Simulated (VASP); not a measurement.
Set up this calculation in VASP 6.6.1, as the native input.

```
Task                   : electric field gradients
Functional             : PBE
Potentials or basis    : VASP PAW PBE potentials, release 64 (Mo_sv)
Cutoff                 : 520 eV
k mesh                 : 18 × 18 × 18
Occupations            : fermi-dirac, width 0.05 eV
Spin                   : no spin polarisation
Dipole correction      : no
Further INCAR settings : ALGO = Normal; EDIFF = 1e-08; NBANDS = 13
```

The structure of Mo lies in POSCAR:

```
Mo
1.0
    0.0000000000      2.0010482928      2.0010482928
    2.0010482928      0.0000000000      2.0010482928
    2.0010482928      2.0010482928      0.0000000000
Mo
1
Direct
    0.0000000000      0.0000000000      0.0000000000
```

These files were run (other wordings do the same):

INCAR

```
  ALGO = Normal
  EDIFF = 1E-8
  ENCUT = 520
  GGA = PE
  ISIF = 2
  ISMEAR = -1
  LASPH = True
  LCHARG = False
  LEFG = True
  LREAL = False
  LWAVE = False
  NBANDS = 13
  NELM = 100
  PREC = Accurate
  SIGMA = 0.05
```

KPOINTS

```
k-points
0
Gamma
  18 18 18
```

Potentials or basis: VASP PAW PBE potentials, release 64 (Mo_sv).

Run with:

```sh
$ cat potpaw_PBE.64/Mo_sv/POTCAR > POTCAR
$ mpirun -np 1 vasp_std > vasp.out
```

Results of the run:

```json
{
  "Pressure": "0.5 GPa",
  "Band gap on the k mesh": "zero (band 7 reaches 15.77 eV, above the bottom of band 8 at 11.07 eV)"
}
```

Caveat: without QUAD_EFG the Cq values of the log hold for a quadrupole moment of 1 mb, not for the nuclei.

Run time: 120 s on 1 thread of AMD EPYC 7R13 (shared host), peak memory 0.14 GiB.
